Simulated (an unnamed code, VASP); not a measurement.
## PtS2 in VASP and in the unnamed code

POSCAR

```
PtS2
1.0
    3.5432000000      0.0000000000      0.0000000000
   -1.7716000000      3.0685012107      0.0000000000
    0.0000000000      0.0000000000      5.0388000000
Pt S
1 2
Direct
    0.0000000000      0.0000000000      0.0000000000
    0.6666666667      0.3333333333      0.7730000000
    0.3333333333      0.6666666667      0.2270000000
```

The input INCAR.step1:

```
PREC = Accurate
ENCUT = 520
ISMEAR = -1
SIGMA = 0.05
LREAL = False
LASPH = True
NELM = 100
NBANDS = 18
GGA = PE
ALGO = Normal
EDIFF = 1E-4
LWAVE = True
LCHARG = False
```

The input INCAR.step2:

```
PREC = Accurate
ENCUT = 520
EDIFF = 1E-7
ISMEAR = -1
SIGMA = 0.05
LREAL = False
LASPH = True
NELM = 100
ALGO = Normal
ISIF = 2
LWAVE = False
LCHARG = False
METAGGA = R2SCAN
LMIXTAU = True
NBANDS = 18
ISTART = 1
```

The input KPOINTS:

```
regular mesh
0
Gamma
  5 5 3
```

Contents of input.yaml:

```yaml
crystal:
  lattice:
    - [3.5432, 0.0, 0.0]
    - [-1.7716, 3.0685012107, 0.0]
    - [0.0, 0.0, 5.0388]
  atoms:
    - { symbol: Pt, position: [0.0, 0.0, 0.0] }
    - { symbol: S, position: [0.6666666667, 0.3333333333, 0.773] }
    - { symbol: S, position: [0.3333333333, 0.6666666667, 0.227] }
hamiltonian:
  xc: r2scan
  pseudopotentials: { kind: paw }
kpoints:
  mp_grid: { grid: [5, 5, 3] }
scf:
  occupations: { method: fermi_dirac, width: 0.05 }
output:
  forces: true
  stress: true
  eigenvalues: true
  write_density: true
  write_potential: true
  elf: true
  volumetric_format: npy
```

Alike in both runs: task single point; functional r2SCAN; k mesh 5 × 5 × 3; occupations fermi-dirac, width 0.05 eV; no spin polarisation.

|  | VASP | unnamed code |
| --- | --- | --- |
| version | VASP 6.6.1 | unnamed code |
| potentials or method | VASP PAW PBE potentials, release 64 (Pt, S) | unnamed-code PAW |
| plane-wave cutoff (eV) | 520 | 500 |
| valence electrons in the cell | 22 | 30 |

|  | VASP | unnamed code | unnamed code less VASP |
| --- | --- | --- | --- |
| gap on the k mesh at the Fermi level (eV) | 1.47 | 1.48 | +0.010 |
| least direct gap on the mesh (eV) | 1.59 | 1.60 | +0.011 |
| pressure (GPa) | 9.2 | 9.3 | +0.07 |
| traceless stress, the component that is largest in VASP (GPa) | -0.14 | -0.11 | +0.031 |
| rms of the force components (eV/Å) | 0.580 | 0.583 | +0.0027 |

VASP's potentials were made for PBE, not for r2SCAN. Atom by atom the forces differ by 0.003 eV/Å (rms over components). The functional is the same, so the differences come from potentials, cutoffs and numerics. VASP's potentials hold 22 valence electrons a cell and the unnamed code's 30, so a difference there can come from the potentials and not from the codes.

Spin-orbit coupling is off throughout. Noted on the unnamed code's run: odd divisions of the mesh miss points on the zone boundary, where band edges often lie, so the gap on the mesh can be too wide.

Time and hardware:

|  | VASP | unnamed code |
| --- | --- | --- |
| wall time | not given | 2.1 s |
| run on | 1 core | 2 threads |
| processor | Intel Xeon 6975P-C (Granite Rapids) | Arm Neoverse V1 |
| launch command | `mpirun -np 1 vasp_std > vasp.out` | `dft run input.yaml --threads 2 --pin off --max-ram 5632MiB --backend cpu --events-out ev --progress --plain --runs-dir out` |

Each time is that of a single run on a host shared with other jobs, which can slow it. A time includes anything else that the run computed. The unnamed code was a development build.
